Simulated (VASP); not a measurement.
# As2S (Fm-3m) in VASP: notebook

Runs on As2S. Level: PBE. Tasks: single point, relaxation of cell and atoms.

All numbers are computed with VASP 6.6.1; they aren't measurements. Logs are shortened: lines on timing, memory, paths and dates and some standing lists are left out, and cuts for length are marked.

**1. The cell of the first run**

It takes space group Fm-3m (No. 225, cubic). Conventional cell: a = 6.306 Å, b = 6.306 Å, c = 6.306 Å, α = 90.00°, β = 90.00°, γ = 90.00°. Within 3.6 Å of As (site symmetry -43m) lie 4 S at 2.73 Å and 6 As at 3.15 Å. Within 3.6 Å of S (site symmetry m-3m) lie 8 As at 2.73 Å.

The cell was generated, and may not be a known phase.

**2. Single point, PBE**

File INCAR:

```
  PREC = Accurate
  ENCUT = 500
  EDIFF = 1E-6
  ISMEAR = 0
  SIGMA = 0.1
  LREAL = False
  LASPH = True
  NELM = 120
  ALGO = Normal
  ISIF = 2
  LWAVE = False
  LCHARG = False
  GGA = PE
  NBANDS = 15
  GGA_COMPAT = False
```

File KPOINTS:

```
regular mesh
0
Gamma
  12 12 12
```

File POSCAR:

```
As2S
1.0
    0.0000000000      3.1529028319      3.1529028319
    3.1529028319      0.0000000000      3.1529028319
    3.1529028319      3.1529028319      0.0000000000
As S
2 1
Direct
    0.2500000000      0.2500000000      0.2500000000
    0.7500000000      0.7500000000      0.7500000000
    0.0000000000      0.0000000000      0.0000000000
```

Potentials or basis: VASP PAW PBE potentials, release 64 (As, S).

On the command line:

```console
cat potpaw_PBE.64/As/POTCAR potpaw_PBE.64/S/POTCAR > POTCAR
mpirun -np 1 vasp_std > vasp.out
```

OUTCAR:

```text
PREC = Accurate
   ENCUT = 500
   EDIFF = 1E-6
   ISMEAR = 0
   LREAL = False
   LASPH = True
   NELM = 120
   ISIF = 2
   GGA = PE

 ion  position               nearest neighbor table
   1  0.250  0.250  0.250-   3 2.73   3 2.73   3 2.73   3 2.73
   2  0.750  0.750  0.750-   3 2.73   3 2.73   3 2.73   3 2.73
   3  0.000  0.000  0.000-   2 2.73   2 2.73   2 2.73   1 2.73   1 2.73   1 2.73   2 2.73   1 2.73

  LATTYP: Found a face centered cubic cell.
 ALAT       =     6.3058056638

  Lattice vectors:

 A1 = (   0.0000000000,   3.1529028319,   3.1529028319)
 A2 = (   3.1529028319,   0.0000000000,   3.1529028319)
 A3 = (   3.1529028319,   3.1529028319,   0.0000000000)

Analysis of symmetry for initial positions (statically):
=====================================================================
 Subroutine PRICEL returns:
 Original cell was already a primitive cell.

 Routine SETGRP: Setting up the symmetry group for a
 face centered cubic supercell.

 Subroutine GETGRP returns: Found 48 space group operations
 (whereof 48 operations were pure point group operations)
 out of a pool of 48 trial point group operations.

The static configuration has the point symmetry O_h .

Analysis of symmetry for dynamics (positions and initial velocities):
=====================================================================
 Subroutine PRICEL returns:
 Original cell was already a primitive cell.

 Routine SETGRP: Setting up the symmetry group for a
 face centered cubic supercell.

 Subroutine GETGRP returns: Found 48 space group operations
 (whereof 48 operations were pure point group operations)
 out of a pool of 48 trial point group operations.

The dynamic configuration has the point symmetry O_h .

 Subroutine INISYM returns: Found 48 space group operations
 (whereof 48 operations are pure point group operations),
 and found     1 'primitive' translations

----------------------------------------------------------------------------------------

                                     Primitive cell

  volume of cell :      62.6847

  direct lattice vectors                    reciprocal lattice vectors
     0.000000000  3.152902832  3.152902832    -0.158584018  0.158584018  0.158584018
     3.152902832  0.000000000  3.152902832     0.158584018 -0.158584018  0.158584018
     3.152902832  3.152902832  0.000000000     0.158584018  0.158584018 -0.158584018

  length of vectors
     4.458877946  4.458877946  4.458877946     0.274675577  0.274675577  0.274675577

  position of ions in fractional coordinates (direct lattice)
     0.250000000  0.250000000  0.250000000
     0.750000000  0.750000000  0.750000000
[... 95 lines left out ...]
   EFERMI_NEDOS =   21; number of points for ismear=-14 and -15
   IALGO  =     38    algorithm
   IMIX   =      4    mixing-type and parameters
     AMIX     =   0.40;   BMIX     =  1.00
     AMIX_MAG =   1.60;   BMIX_MAG =  1.00
  volume/ion in A,a.u.               =      20.89       141.01
  Fermi-wavevector in a.u.,A,eV,Ry     =   1.038471  1.962425 14.672813  1.078421
  Thomas-Fermi vector in A             =   2.172956
   LORBIT       =      0    0 simple, 1 ext, 2 COOP (PROOUT), +10 PAW based schemes
   GGA     = PE    functional components
   LHFCALC =     F    Hartree Fock is set to
   AEXX    =    0.0000 exact exchange contribution
   IVDW    =     0    specifies the selected vdW correction
   LEPSILON=     F    determine dielectric tensor
   LRPA    =     F    only Hartree local field effects (RPA)
 non-spin polarized calculation
 Gauss-broadening in eV      SIGMA  =   0.10
  energy-cutoff  :      500.00
  volume of cell :       62.68
 maximum number of plane-waves:      1639
 NGX is ok and might be reduce to    36

 number of electron      15.9999998 magnetization

 Free energy of the ion-electron system (eV)
  ---------------------------------------------------
  ext. energy  EPLUGINS =         0.00000000
  ---------------------------------------------------
  free energy    TOTEN  =       -11.22724167 eV

  energy without entropy =      -11.21368725  energy(sigma->0) =      -11.22046446

 E-fermi :   5.5624     XC(G=0):  -9.9994

 val. band max:        5.5407822172   @ k =   0.3333   0.0833   0.0000
 cond. band min:       5.5629596809   @ k =  -0.3333   0.3333   0.1667
 fundamental gap:      0.0221774637
 Fermi energy:         5.5624448863

 k-point     1 :       0.0000    0.0000    0.0000
  band No.  band energies     occupation
      1     -10.3022      2.00000
      2      -3.4755      2.00000
      3      -2.8017      2.00000
      4       1.2927      2.00000
      5       1.2927      2.00000
      6       1.2927      2.00000
      7       2.6981      2.00000
      8       2.6981      2.00000
      9       2.6981      2.00000
     10       7.7325      0.00000
     11       7.7325      0.00000
     12       7.7325      0.00000
     13      10.6108      0.00000
     14      10.6108      0.00000
[... 401 lines left out ...]
      2      -6.0008      2.00000
      3      -4.6460      2.00000
      4       0.0721      2.00000
      5       0.5233      2.00000
      6       1.9745      2.00000
      7       4.3505      2.00000
      8       5.1376      2.00000
      9       5.3540      1.99680
     10       7.0948      0.00000
     11       7.2457      0.00000
     12       8.6040      0.00000
     13      11.9867      0.00000
     14      13.2172      0.00000
     15      14.2772      0.00000

 [... further k-points ...]

------------------------ aborting loop because EDIFF is reached ----------------------------------------

  FORCE on cell =-STRESS in cart. coord.  units (eV):
  Direction    XX          YY          ZZ          XY          YZ          ZX
  --------------------------------------------------------------------------------------
  -------------------------------------------------------------------------------------
  Total       -0.0022415     -0.0022415     -0.0022415      0.0000000     -0.0000000      0.0000000
  in kB       -0.0572904     -0.0572904     -0.0572904      0.0000000     -0.0000000      0.0000000
  external PRESSURE =      -0.0572904 kB  Pullay stress =       0.0000000 kB

 VOLUME and BASIS-vectors are now :
 -----------------------------------------------------------------------------
  energy-cutoff  :      500.00
  volume of cell :       62.68
      direct lattice vectors                 reciprocal lattice vectors
     0.000000000  3.152902832  3.152902832    -0.158584018  0.158584018  0.158584018
     3.152902832  0.000000000  3.152902832     0.158584018 -0.158584018  0.158584018
     3.152902832  3.152902832  0.000000000     0.158584018  0.158584018 -0.158584018

 POSITION                                       TOTAL-FORCE (eV/Angst)
 -----------------------------------------------------------------------------------
      1.57645      1.57645      1.57645        -0.000000     -0.000000     -0.000000
      4.72935      4.72935      4.72935         0.000000      0.000000      0.000000
      0.00000      0.00000      0.00000        -0.000000      0.000000     -0.000000
 -----------------------------------------------------------------------------------
    total drift:                                0.000000      0.000000      0.000000

  FREE ENERGIE OF THE ION-ELECTRON SYSTEM (eV)
  ---------------------------------------------------
  free  energy   TOTEN  =       -11.2272416652 eV

  energy  without entropy=      -11.2136872479  energy(sigma->0) =      -11.22046446
```

stdout:

```text
POSCAR found type information on POSCAR AsS
 POSCAR found :  2 types and       3 ions
 scaLAPACK will be used
 LDA part: xc-table for (Slater+PW92), standard interpolation
 POSCAR, INCAR and KPOINTS ok, starting setup
 FFT: planning ... GRIDC
 FFT: planning ... GRID_SOFT
 FFT: planning ... GRID
 WAVECAR not read
 entering main loop
```

It took 71 s on 1 thread of Intel Xeon 8481C, shared host; peak memory 0.23 GiB.

Results:

| Property | Result |
| --- | --- |
| Free energy | -11.2272 eV |
| Pressure | 0.0 GPa |
| Band gap on the k mesh | zero (bands 8 and 9 overlap by 4.65 eV) |

Levels at points of the mesh, in eV from the Fermi level:
```csv
k point,band 4,band 5,band 6,band 7,band 8,band 9,band 10,band 11,band 12,band 13
"(0.00, 0.00, 0.00)",-4.27,-4.27,-4.27,-2.86,-2.86,-2.86,2.17,2.17,2.17,5.05
"(0.50, 0.00, 0.00)",-5.21,-5.21,-2.96,-1.90,-1.90,0.88,1.49,2.15,2.15,6.87
"(0.50, 0.50, 0.00)",-6.42,-6.42,-3.44,-0.94,1.78,1.78,1.92,1.92,3.43,5.58
```

**3. Relaxation of cell and atoms, PBE**

This run uses another cell than the first one, of 21.15 Å³/atom.

File INCAR:

```
SYSTEM = As2S
PREC = Accurate
ENCUT = 500
EDIFF = 1E-7
ISMEAR = 0
SIGMA = 0.1
LREAL = .FALSE.
LASPH = .TRUE.
NELM = 120
ALGO = Normal
ISIF = 3
LWAVE = .FALSE.
LCHARG = .FALSE.
GGA = PE
IBRION = 2
NSW = 100
EDIFFG = -0.01
GGA_COMPAT = .FALSE.
NELMIN = 4
```

File KPOINTS:

```
regular mesh
0
G
  12 12 12
  0 0 0
```

File POSCAR:

```
As2S
1.0
    0.0000000000      3.1655267082      3.1655267082
    3.1655267082      0.0000000000      3.1655267082
    3.1655267082      3.1655267082      0.0000000000
As S
2 1
Direct
    0.2500000000      0.2500000000      0.2500000000
    0.7500000000      0.7500000000      0.7500000000
    0.0000000000      0.0000000000      0.0000000000
```

Potentials or basis: VASP PAW PBE potentials, release 64 (As, S).

On the command line:

```console
cat potpaw_PBE.64/As/POTCAR potpaw_PBE.64/S/POTCAR > POTCAR
mpirun -np 1 vasp_std > vasp.out
```

Wall time 1.9 min (1 thread of Intel Xeon 8481C, shared host); peak memory 0.24 GiB.

Results (log left out):

```yaml
Free_energy: -11.2274 eV
Relaxed_volume: 20.89 Å³/atom
Relaxed_cell: a = 4.459 Å, b = 4.459 Å, c = 4.459 Å, α = 60.00°, β = 60.00°, γ = 60.00°
Space_group_after_relaxing_to_0.1_Å: Fm-3m (No. 225)
Energy_gained_by_relaxing: 0.6 meV/atom
Ionic_steps: 3
Pressure_after_relaxing: 0.0 GPa
Band_gap_on_the_k_mesh: zero (bands 8 and 9 overlap by 4.65 eV)
```

Step by step:
| step | energy change (eV) | largest force (eV/Å) | pressure (GPa) | volume (Å³) |
| --- | --- | --- | --- | --- |
| 1 | 0.0000 | 0.0000 | -0.73 | 63.44 |
| 2 | -0.0017 | 0.0000 | 0.12 | 62.56 |
| 3 | -0.0018 | 0.0000 | 0.00 | 62.68 |

Final structure:
```yaml
crystal:
  lattice:
    - [0.00000, 3.15278, 3.15278]
    - [3.15278, 0.00000, 3.15278]
    - [3.15278, 3.15278, 0.00000]
  atoms:
    - { symbol: As, position: [0.25000, 0.25000, 0.25000] }
    - { symbol: As, position: [0.75000, 0.75000, 0.75000] }
    - { symbol: S, position: [0.00000, 0.00000, 0.00000] }
```

Levels at points of the mesh, in eV from the Fermi level:
| k point | band 4 | band 5 | band 6 | band 7 | band 8 | band 9 | band 10 | band 11 | band 12 |
| --- | --- | --- | --- | --- | --- | --- | --- | --- | --- |
| (0.00, 0.00, 0.00) | -4.27 | -4.27 | -4.27 | -2.86 | -2.86 | -2.86 | 2.17 | 2.17 | 2.17 |
| (0.50, 0.00, 0.00) | -5.21 | -5.21 | -2.96 | -1.90 | -1.90 | 0.88 | 1.49 | 2.15 | 2.15 |
| (0.50, 0.50, 0.00) | -6.42 | -6.42 | -3.44 | -0.94 | 1.78 | 1.78 | 1.92 | 1.92 | 3.43 |

**4. Relaxation of cell and atoms, PBE**

This run uses another cell than the first one, of 20.62 Å³/atom.

File INCAR:

```
PREC = Accurate ; ENCUT = 500
EDIFF = 1E-7 ; ISMEAR = 0
SIGMA = 0.1 ; LREAL = False
LASPH = True ; NELM = 120
ALGO = Normal ; ISIF = 3
LWAVE = False ; LCHARG = False
GGA = PE ; IBRION = 2
NSW = 90 ; EDIFFG = -0.04
GGA_COMPAT = False ; NELMIN = 4
```

File KPOINTS:

```
Automatic mesh
0
Gamma
  6 6 6
```

File POSCAR:

```
As2S
1.0
    0.0000000000      3.1389521269      3.1389521269
    3.1389521269      0.0000000000      3.1389521269
    3.1389521269      3.1389521269      0.0000000000
As S
2 1
Direct
    0.2500000000      0.2500000000      0.2500000000
    0.7500000000      0.7500000000      0.7500000000
    0.0000000000      0.0000000000      0.0000000000
```

On the command line:

```console
cat potpaw_PBE.64/As/POTCAR potpaw_PBE.64/S/POTCAR > POTCAR
mpirun -np 1 vasp_std > vasp.out
```

Run time: 18 s. Hardware: 1 thread of Intel Xeon 8481C, shared host; peak memory 0.18 GiB.

The run converged. Its results:

```
Free energy                           : -11.2108 eV
Relaxed volume                        : 21.11 Å³/atom
Relaxed cell                          : a = 4.474 Å, b = 4.474 Å, c = 4.474 Å, α = 60.00°, β = 60.00°, γ = 60.00°
Space group after relaxing (to 0.1 Å) : Fm-3m (No. 225)
Energy gained by relaxing             : 1.6 meV/atom
Ionic steps                           : 2
Pressure after relaxing               : -0.2 GPa
Band gap on the k mesh                : zero (bands 8 and 9 overlap by 4.58 eV)
```

The path:
```csv
step,energy change (eV),largest force (eV/Å),pressure (GPa),volume (Å³)
1,0.0000,0.0000,1.27,61.86
2,-0.0047,0.0000,-0.23,63.33
```

Final structure:
```yaml
crystal:
  lattice:
    - [0.00000, 3.16365, 3.16365]
    - [3.16365, 0.00000, 3.16365]
    - [3.16365, 3.16365, 0.00000]
  atoms:
    - { symbol: As, position: [0.25000, 0.25000, 0.25000] }
    - { symbol: As, position: [0.75000, 0.75000, 0.75000] }
    - { symbol: S, position: [0.00000, 0.00000, 0.00000] }
```

Levels at points of the mesh, in eV from the Fermi level:
```tsv
k point	band 6	band 7	band 8	band 9	band 10	band 11
(0.00, 0.00, 0.00)	-4.19	-2.79	-2.79	-2.79	2.19	2.19
(0.50, 0.00, 0.00)	-2.93	-1.84	-1.84	0.88	1.51	2.16
(0.50, 0.50, 0.00)	-3.37	-0.93	1.79	1.79	1.94	1.94
```

**5. Summary**

```tsv
task	cell	k mesh	gap on the mesh (eV)	pressure (GPa)	relaxed volume (Å³/atom)
single point	a = 4.459 Å, angles 60.0°, 3 atoms	12 × 12 × 12	none	0.0	-
relaxation of cell and atoms	relaxed from a = 4.477 Å, angles 60.0°, 3 atoms	12 × 12 × 12	none	0.0	20.89
relaxation of cell and atoms	relaxed from a = 4.439 Å, angles 60.0°, 3 atoms	6 × 6 × 6	none	-0.2	21.11
```

Alike in all rows: level PBE; potentials or basis VASP PAW PBE potentials, release 64 (As, S); no spin polarisation; cutoff (eV) 500; smearing gaussian 0.1 eV.

Total energies depend on the potentials used, so only differences within one code and one set of settings carry meaning.

The gap in the log of VASP goes by the Fermi energy; the results here count the filled bands.